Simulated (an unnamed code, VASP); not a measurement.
AlB3O6: VASP beside the unnamed code

```
Al B O
1.0
     7.89189   -1.26315    1.43164
     7.89189    1.26315    1.43164
    -0.43961    0.00000    4.75102
Al B O
1 3 6
Direct
  0.66898 0.66898 0.39459
  0.45929 0.45929 0.77521
  0.09463 0.09463 0.91068
  0.84648 0.84648 0.15939
  0.38578 0.38578 0.06216
  0.53946 0.53946 0.90627
  0.15065 0.15065 0.66156
  0.77727 0.77727 0.31588
  0.94495 0.94495 0.64787
  0.13251 0.13251 0.16639
```

Alike in both runs: task single point; functional PBE; k mesh 10 × 10 × 6; occupations fermi-dirac, width 0.02 eV; no spin polarisation.

|  | VASP | unnamed code |
| --- | --- | --- |
| version | VASP 6.6.1 | unnamed code |
| potentials or method | VASP PAW PBE potentials, release 64 (Al, B, O) | plane waves, PAW |
| plane-wave cutoff (eV) | 600 | 420 |
| valence electrons in the cell | 48 | 48 |

|  | VASP | unnamed code | unnamed code less VASP |
| --- | --- | --- | --- |
| gap on the k mesh at the Fermi level (eV) | 5.14 | 5.15 | +0.002 |
| pressure (GPa) | 5.0 | 5.1 | +0.11 |
| traceless stress, the component that is largest in VASP (GPa) | 0.79 | 0.56 | -0.230 |
| rms of the force components (eV/Å) | 0.095 | 0.087 | -0.0080 |

Atom by atom the forces differ by 0.024 eV/Å (rms over components). The functional is the same, so the differences come from potentials, cutoffs and numerics.

Cost of the runs:

- unnamed code: 12 s of wall time on 4 threads of an Intel Xeon Platinum 8375C (Ice Lake), started by `dft run input.yaml --threads 4 --pin off --max-ram 6451MiB --backend cpu --events-out ev --progress --plain --runs-dir out`.

Each time is that of a single run on a shared host, so it is rough. A time includes anything else that the run computed. The unnamed code was a development build.
